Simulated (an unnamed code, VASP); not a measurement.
# Cd3SeS2: VASP beside the unnamed code

```
Cd Se S
1.0
     3.98294    0.00000    0.00000
    -1.99147    3.44933    0.00000
     0.00000    0.00000    9.57184
Cd Se S
3 1 2
Direct
  0.00000 0.00000 0.50000
  0.33333 0.66667 0.17526
  0.66667 0.33333 0.82474
  0.00000 0.00000 0.00000
  0.33333 0.66667 0.66230
  0.66667 0.33333 0.33770
```

Change from the starting cell: species swapped into the Sn3Te2Se type (P-3m1, No. 164).

Alike in both runs: functional PBE; k mesh 3 × 3 × 2; occupations gaussian, width 0.15 eV; no spin polarisation.

The unnamed code relaxed the structure, and its values are those at the end. VASP's run is a single point on that final structure, the one shown.

|  | VASP | unnamed code |
| --- | --- | --- |
| version | VASP 6.6.1 | unnamed code |
| potentials or method | VASP PAW PBE potentials, release 64 (Cd, Se, S) | scalar-relativistic, plane waves, PAW |
| plane-wave cutoff (eV) | 500 | 420 |
| valence electrons in the cell | 54 | 88 |

VASP gave:

- gap on the k mesh at the Fermi level (eV): 0.33
- least direct gap on the mesh (eV): 0.38
- pressure (GPa): 0.3
- rms of the force components (eV/Å): 0.004

**Question.** Which values does the unnamed code return?

**Answer.** gap on the k mesh at the Fermi level (eV): 0.34; least direct gap on the mesh (eV): 0.39; pressure (GPa): 0.0; rms of the force components (eV/Å): 0.003.

The functional is the same, so the differences come from potentials, cutoffs and numerics. VASP's potentials hold 54 valence electrons a cell and the unnamed code's 88, so a difference there can come from the potentials and not from the codes.

The k mesh is coarse, so the values compare programs but aren't converged.

Time and hardware:

|  | VASP | unnamed code |
| --- | --- | --- |
| wall time | not given | 12 s |
| run on | 1 core | 1 thread |
| processor | Intel Xeon (Emerald Rapids) | Arm Neoverse V2 |
| launch command | `mpirun -np 1 vasp_std > vasp.out` | `dft run input.yaml --threads 1 --pin off --max-ram 2560MiB --backend cpu --events-out ev --progress --plain --runs-dir out` |

Each time is that of a single run on a shared host, so it is rough. The unnamed code's time covers its whole relaxation, of 5 steps. The unnamed code was a development build. These times show the scale of the cost.
